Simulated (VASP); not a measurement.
# ZrB2 (P6/mmm) in VASP: a series of runs, part 3 of 4

VASP 6.6.1. Earlier steps stand in the parts before.

### Step 4. Electric field gradients, LDA (equal xx and yy strain of -2 %)

INCAR

```
PREC = Accurate ; ENCUT = 420
EDIFF = 1E-8 ; ISMEAR = -1
SIGMA = 0.03 ; LREAL = F
LASPH = T ; NELM = 120
ALGO = Normal ; ISIF = 2
LWAVE = F ; LCHARG = F
GGA = CA ; LEFG = T
NBANDS = 16 ; GGA_COMPAT = F
```

KPOINTS

```
Automatic mesh
0
Gamma
  13 13 10
```

POSCAR

```
ZrB2
1.0
    3.1016998290      0.0000000000      0.0000000000
   -1.5508499145      2.6861508469      0.0000000000
    0.0000000000      0.0000000000      3.5200000000
Zr B
1 2
Direct
    0.0000000000      0.0000000000      0.0000000000
    0.3333333333      0.6666666667      0.5000000000
    0.6666666667      0.3333333333      0.5000000000
```

Potentials or basis: VASP PAW LDA potentials, release 64 (Zr_sv, B).

The run is started by

```
cat potpaw_LDA.64/Zr_sv/POTCAR potpaw_LDA.64/B/POTCAR > POTCAR
mpirun -np 1 vasp_std > vasp.out
```

OUTCAR:

```text
PREC = Accurate
   ENCUT = 420
   EDIFF = 1E-8
   ISMEAR = -1
   LREAL = F
   LASPH = T
   NELM = 120
   ISIF = 2
   GGA = CA

 ion  position               nearest neighbor table
   1  0.000  0.000  0.000-   2 2.51   3 2.51   2 2.51   3 2.51   3 2.51   3 2.51   2 2.51   2 2.51
                             3 2.51   3 2.51   2 2.51   2 2.51
   2  0.333  0.667  0.500-   3 1.79   3 1.79   3 1.79   1 2.51   1 2.51   1 2.51   1 2.51   1 2.51
                             1 2.51
   3  0.667  0.333  0.500-   2 1.79   2 1.79   2 1.79   1 2.51   1 2.51   1 2.51   1 2.51   1 2.51
                             1 2.51

  LATTYP: Found a hexagonal cell.
 ALAT       =     3.1016998290
 C/A-ratio  =     1.1348615901

  Lattice vectors:

 A1 = (   3.1016998290,   0.0000000000,   0.0000000000)
 A2 = (  -1.5508499145,   2.6861508469,   0.0000000000)
 A3 = (   0.0000000000,   0.0000000000,   3.5200000000)

Analysis of symmetry for initial positions (statically):
=====================================================================
 Subroutine PRICEL returns:
 Original cell was already a primitive cell.

 Routine SETGRP: Setting up the symmetry group for a
 hexagonal supercell.

 Subroutine GETGRP returns: Found 24 space group operations
 (whereof 24 operations were pure point group operations)
 out of a pool of 24 trial point group operations.

The static configuration has the point symmetry D_6h.

Analysis of symmetry for dynamics (positions and initial velocities):
=====================================================================
 Subroutine PRICEL returns:
 Original cell was already a primitive cell.

 Routine SETGRP: Setting up the symmetry group for a
 hexagonal supercell.

 Subroutine GETGRP returns: Found 24 space group operations
 (whereof 24 operations were pure point group operations)
 out of a pool of 24 trial point group operations.

The dynamic configuration has the point symmetry D_6h.

 Subroutine INISYM returns: Found 24 space group operations
 (whereof 24 operations are pure point group operations),
 and found     1 'primitive' translations

----------------------------------------------------------------------------------------

                                     Primitive cell

  volume of cell :      29.3274

  direct lattice vectors                    reciprocal lattice vectors
     3.101699829  0.000000000  0.000000000     0.322403861  0.186139956  0.000000000
    -1.550849915  2.686150847  0.000000000     0.000000000  0.372279912  0.000000000
     0.000000000  0.000000000  3.520000000     0.000000000  0.000000000  0.284090909

  length of vectors
     3.101699829  3.101699829  3.520000000     0.372279912  0.372279912  0.284090909

  position of ions in fractional coordinates (direct lattice)
     0.000000000  0.000000000  0.000000000
     0.333333333  0.666666667  0.500000000
     0.666666667  0.333333333  0.500000000

  ion indices of the primitive-cell ions
   primitive index   ion index
[... 85 lines left out ...]
   PSTRESS=    0.0 pullay stress
   NELECT =      18.0000    total number of electrons
   NUPDOWN=      -1.0000    fix difference up-down
   EMIN   =  10.00;   EMAX   =-10.00  energy-range for DOS
   EFERMI =   0.00;   METHOD = LEGACY
   ISMEAR =    -1;   SIGMA  =   0.03  broadening in eV -4-tet -1-fermi 0-gaus
   EFERMI_NEDOS =   21; number of points for ismear=-14 and -15
   IALGO  =     38    algorithm
   IMIX   =      4    mixing-type and parameters
     AMIX     =   0.40;   BMIX     =  1.00
     AMIX_MAG =   1.60;   BMIX_MAG =  1.00
  volume/ion in A,a.u.               =       9.78        65.97
  Fermi-wavevector in a.u.,A,eV,Ry     =   1.391259  2.629099 26.335467  1.935602
  Thomas-Fermi vector in A             =   2.515115
   LORBIT       =      0    0 simple, 1 ext, 2 COOP (PROOUT), +10 PAW based schemes
   GGA     = CA    functional components
   LHFCALC =     F    Hartree Fock is set to
   AEXX    =    0.0000 exact exchange contribution
   IVDW    =     0    specifies the selected vdW correction
   LEPSILON=     F    determine dielectric tensor
   LRPA    =     F    only Hartree local field effects (RPA)
 non-spin polarized calculation
  energy-cutoff  :      420.00
  volume of cell :       29.33
 maximum number of plane-waves:       590
 NGX is ok and might be reduce to    24

 number of electron      18.0000000 magnetization

 Free energy of the ion-electron system (eV)
  ---------------------------------------------------
  ext. energy  EPLUGINS =         0.00000000
  ---------------------------------------------------
  free energy    TOTEN  =       -27.46943872 eV

  energy without entropy =      -27.46841463  energy(sigma->0) =      -27.46892668

 E-fermi :  11.0578     XC(G=0): -12.8050

 val. band max:       11.0528192072   @ k =   0.0769  -0.0000   0.3000
 cond. band min:      11.0955043667   @ k =   0.2308   0.2308   0.0000
 fundamental gap:      0.0426851595
 Fermi energy:        11.0578080427

 k-point     1 :       0.0000    0.0000    0.0000
  band No.  band energies     occupation
      1     -37.2331      2.00000
      2     -15.6180      2.00000
      3     -14.9314      2.00000
      4     -14.9314      2.00000
      5      -1.8010      2.00000
      6       8.2455      2.00000
[... 433 lines left out ...]
      3     -15.1955      2.00000
      4     -14.9866      2.00000
      5      -1.1779      2.00000
      6       7.1694      2.00000
[... 8 lines left out ...]
     15      18.2386      0.00000
     16      18.8184      0.00000

 [... further k-points ...]

------------------------ aborting loop because EDIFF is reached ----------------------------------------

  FORCE on cell =-STRESS in cart. coord.  units (eV):
  Direction    XX          YY          ZZ          XY          YZ          ZX
  --------------------------------------------------------------------------------------
  -------------------------------------------------------------------------------------
  Total        1.0943120      1.0943120     -0.1228923      0.0000000     -0.0000000      0.0000000
  in kB       59.7831676     59.7831676     -6.7137068      0.0000000     -0.0000000      0.0000000
  external PRESSURE =      37.6175428 kB  Pullay stress =       0.0000000 kB

 VOLUME and BASIS-vectors are now :
 -----------------------------------------------------------------------------
  energy-cutoff  :      420.00
  volume of cell :       29.33
      direct lattice vectors                 reciprocal lattice vectors
     3.101699829  0.000000000  0.000000000     0.322403861  0.186139956  0.000000000
    -1.550849915  2.686150847  0.000000000     0.000000000  0.372279912  0.000000000
     0.000000000  0.000000000  3.520000000     0.000000000  0.000000000  0.284090909

 POSITION                                       TOTAL-FORCE (eV/Angst)
 -----------------------------------------------------------------------------------
      0.00000      0.00000      0.00000        -0.000000      0.000000      0.000000
     -0.00000      1.79077      1.76000        -0.000000      0.000000     -0.000000
      1.55085      0.89538      1.76000         0.000000      0.000000      0.000000
 -----------------------------------------------------------------------------------
    total drift:                               -0.000000      0.000000      0.000000

  FREE ENERGIE OF THE ION-ELECTRON SYSTEM (eV)
  ---------------------------------------------------
  free  energy   TOTEN  =       -27.4694387167 eV

  energy  without entropy=      -27.4684146338  energy(sigma->0) =      -27.46892668

 Electric field gradients (V/A^2)
---------------------------------------------------------------------
 ion       V_xx      V_yy      V_zz      V_xy      V_xz      V_yz
---------------------------------------------------------------------
   1     -23.430   -23.430    46.860    -0.000     0.000     0.000
   2      -1.416    -1.416     2.831    -0.000     0.000    -0.000
   3      -1.416    -1.416     2.831    -0.000     0.000     0.000
---------------------------------------------------------------------

 Electric field gradients after diagonalization (V/A^2)
 (convention: |V_zz| > |V_xx| > |V_yy|)
----------------------------------------------------------------------
 ion       V_xx      V_yy      V_zz     asymmetry (V_yy - V_xx)/ V_zz
----------------------------------------------------------------------
   1     -23.430   -23.430    46.860       0.000
   2      -1.416    -1.416     2.831       0.000
   3      -1.416    -1.416     2.831       0.000
----------------------------------------------------------------------

           NMR quadrupolar parameters

 Cq : quadrupolar parameter    Cq=e*Q*V_zz/h
 eta: asymmetry parameters     (V_yy - V_xx)/ V_zz
 Q  : nuclear electric quadrupole moment in mb (millibarn)
----------------------------------------------------------------------
 ion       Cq(MHz)       eta       Q (mb)
----------------------------------------------------------------------
   1       0.113       0.000       1.000
   2       0.007       0.000       1.000
   3       0.007       0.000       1.000
----------------------------------------------------------------------
```

Wall time 34 s (1 thread of Intel Xeon 8481C, shared host); peak memory 0.16 GiB.

Results:

* Free energy: -27.4694 eV
* Pressure: 3.8 GPa
* Band gap on the k mesh: zero (bands 9 and 10 overlap by 1.05 eV)
* Largest electric field gradient by atom: Zr +46.9; B +2.8 V/Å²

Electric field gradients, principal values (V/Å²):
```tsv
atom	least	middle	greatest (by size)
1 Zr	-23.430	-23.430	46.860
2 B	-1.416	-1.416	2.831
3 B	-1.416	-1.416	2.831
```

Caveat: the cell differs from its parent crystal (equal xx and yy strain of -2 %); the stress differs along the axes, from -1 to 6 GPa; without QUAD_EFG the Cq values of the log hold for a quadrupole moment of 1 mb, not for the nuclei.

### Step 5. Electric field gradients, LDA (zz strain of +1 %)

INCAR

```
SYSTEM = ZrB2
PREC     = Accurate       ! precision mode
ENCUT    = 420            ! plane-wave cutoff, eV
EDIFF    = 1E-8           ! SCF threshold, eV
ISMEAR   = -1             ! smearing method
SIGMA    = 0.03           ! smearing width, eV
LREAL    = .FALSE.        ! projectors in reciprocal space
LASPH    = .TRUE.         ! aspherical terms in the spheres
NELM     = 120            ! most SCF steps
ALGO     = Normal         ! electronic algorithm
ISIF     = 2              ! what is computed and relaxed
LWAVE    = .FALSE.        ! write WAVECAR
LCHARG   = .FALSE.        ! write CHGCAR
LEFG     = .TRUE.       
NBANDS   = 16             ! bands
GGA_COMPAT= .FALSE.
```

KPOINTS

```
Automatic mesh
0
G
  13 13 10
  0 0 0
```

POSCAR

```
ZrB2
1.0
    3.1649998255      0.0000000000      0.0000000000
   -1.5824999128      2.7409702519      0.0000000000
    0.0000000000      0.0000000000      3.5552000000
Zr B
1 2
Direct
    0.0000000000      0.0000000000      0.0000000000
    0.3333333333      0.6666666667      0.5000000000
    0.6666666667      0.3333333333      0.5000000000
```

Potentials or basis: VASP PAW LDA potentials, release 64 (Zr_sv, B).

The run is started by

```
cat potpaw_LDA.64/Zr_sv/POTCAR potpaw_LDA.64/B/POTCAR > POTCAR
mpirun -np 1 vasp_std > vasp.out
```

OUTCAR:

```text
SYSTEM = ZrB2
   PREC = Accurate
   ENCUT = 420
   EDIFF = 1E-8
   ISMEAR = -1
   LREAL = .FALSE.
   LASPH = .TRUE.
   NELM = 120
   ISIF = 2

 ion  position               nearest neighbor table
   1  0.000  0.000  0.000-   2 2.55   3 2.55   2 2.55   3 2.55   3 2.55   3 2.55   2 2.55   2 2.55
                             3 2.55   3 2.55   2 2.55   2 2.55
   2  0.333  0.667  0.500-   3 1.83   3 1.83   3 1.83   1 2.55   1 2.55   1 2.55   1 2.55   1 2.55
                             1 2.55
   3  0.667  0.333  0.500-   2 1.83   2 1.83   2 1.83   1 2.55   1 2.55   1 2.55   1 2.55   1 2.55
                             1 2.55

  LATTYP: Found a hexagonal cell.
 ALAT       =     3.1649998255
 C/A-ratio  =     1.1232860019

  Lattice vectors:

 A1 = (   3.1649998255,   0.0000000000,   0.0000000000)
 A2 = (  -1.5824999128,   2.7409702519,   0.0000000000)
 A3 = (   0.0000000000,   0.0000000000,   3.5552000000)

Analysis of symmetry for initial positions (statically):
=====================================================================
 Subroutine PRICEL returns:
 Original cell was already a primitive cell.

 Routine SETGRP: Setting up the symmetry group for a
 hexagonal supercell.

 Subroutine GETGRP returns: Found 24 space group operations
 (whereof 24 operations were pure point group operations)
 out of a pool of 24 trial point group operations.

The static configuration has the point symmetry D_6h.

Analysis of symmetry for dynamics (positions and initial velocities):
=====================================================================
 Subroutine PRICEL returns:
 Original cell was already a primitive cell.

 Routine SETGRP: Setting up the symmetry group for a
 hexagonal supercell.
[... 616 lines left out ...]
     16      17.8197      0.00000

 [... further k-points ...]

------------------------ aborting loop because EDIFF is reached ----------------------------------------

  FORCE on cell =-STRESS in cart. coord.  units (eV):
  Direction    XX          YY          ZZ          XY          YZ          ZX
  --------------------------------------------------------------------------------------
  -------------------------------------------------------------------------------------
  Total       -1.6003578     -1.6003578     -1.9528744      0.0000000      0.0000000     -0.0000000
  in kB      -83.1353278    -83.1353278   -101.4478487      0.0000000      0.0000000     -0.0000000
  external PRESSURE =     -89.2395015 kB  Pullay stress =       0.0000000 kB

 VOLUME and BASIS-vectors are now :
 -----------------------------------------------------------------------------
  energy-cutoff  :      420.00
  volume of cell :       30.84
      direct lattice vectors                 reciprocal lattice vectors
     3.164999825  0.000000000  0.000000000     0.315955784  0.182417157  0.000000000
    -1.582499913  2.740970252  0.000000000     0.000000000  0.364834313  0.000000000
     0.000000000  0.000000000  3.555200000     0.000000000  0.000000000  0.281278128

 POSITION                                       TOTAL-FORCE (eV/Angst)
 -----------------------------------------------------------------------------------
      0.00000      0.00000      0.00000        -0.000000      0.000000      0.000000
     -0.00000      1.82731      1.77760         0.000000      0.000000      0.000000
      1.58250      0.91366      1.77760        -0.000000      0.000000      0.000000
 -----------------------------------------------------------------------------------
    total drift:                               -0.000000      0.000000      0.000000

  FREE ENERGIE OF THE ION-ELECTRON SYSTEM (eV)
  ---------------------------------------------------
  free  energy   TOTEN  =       -27.4489574512 eV

  energy  without entropy=      -27.4478220714  energy(sigma->0) =      -27.44838976

 Electric field gradients (V/A^2)
---------------------------------------------------------------------
 ion       V_xx      V_yy      V_zz      V_xy      V_xz      V_yz
---------------------------------------------------------------------
   1     -22.807   -22.807    45.614    -0.000    -0.000    -0.000
   2      -1.135    -1.135     2.271    -0.000     0.000    -0.000
   3      -1.135    -1.135     2.271    -0.000     0.000     0.000
---------------------------------------------------------------------

 Electric field gradients after diagonalization (V/A^2)
 (convention: |V_zz| > |V_xx| > |V_yy|)
----------------------------------------------------------------------
 ion       V_xx      V_yy      V_zz     asymmetry (V_yy - V_xx)/ V_zz
----------------------------------------------------------------------
   1     -22.807   -22.807    45.614       0.000
   2      -1.135    -1.135     2.271       0.000
   3      -1.135    -1.135     2.271       0.000
----------------------------------------------------------------------

           NMR quadrupolar parameters

 Cq : quadrupolar parameter    Cq=e*Q*V_zz/h
 eta: asymmetry parameters     (V_yy - V_xx)/ V_zz
 Q  : nuclear electric quadrupole moment in mb (millibarn)
----------------------------------------------------------------------
 ion       Cq(MHz)       eta       Q (mb)
----------------------------------------------------------------------
   1       0.110       0.000       1.000
   2       0.005       0.000       1.000
   3       0.005       0.000       1.000
----------------------------------------------------------------------
```

Run time: 28 s. Hardware: 1 thread of Intel Xeon 8481C, shared host; peak memory 0.16 GiB.

What came out:

- Free energy: -27.4490 eV
- Pressure: -8.9 GPa
- Band gap on the k mesh: zero (bands 9 and 10 overlap by 0.86 eV)
- Largest electric field gradient by atom: Zr +45.6; B +2.3 V/Å²

Electric field gradients, principal values (V/Å²):
| atom | least | middle | greatest (by size) |
| --- | --- | --- | --- |
| 1 Zr | -22.807 | -22.807 | 45.614 |
| 2 B | -1.135 | -1.135 | 2.271 |
| 3 B | -1.135 | -1.135 | 2.271 |

Caveat: the cell differs from its parent crystal (zz strain of +1 %); the cell stands under tension; without QUAD_EFG the Cq values of the log hold for a quadrupole moment of 1 mb, not for the nuclei.

(Continued in part 4 of 4.)

The gap in the log of VASP goes by the Fermi energy; the results here count the filled bands.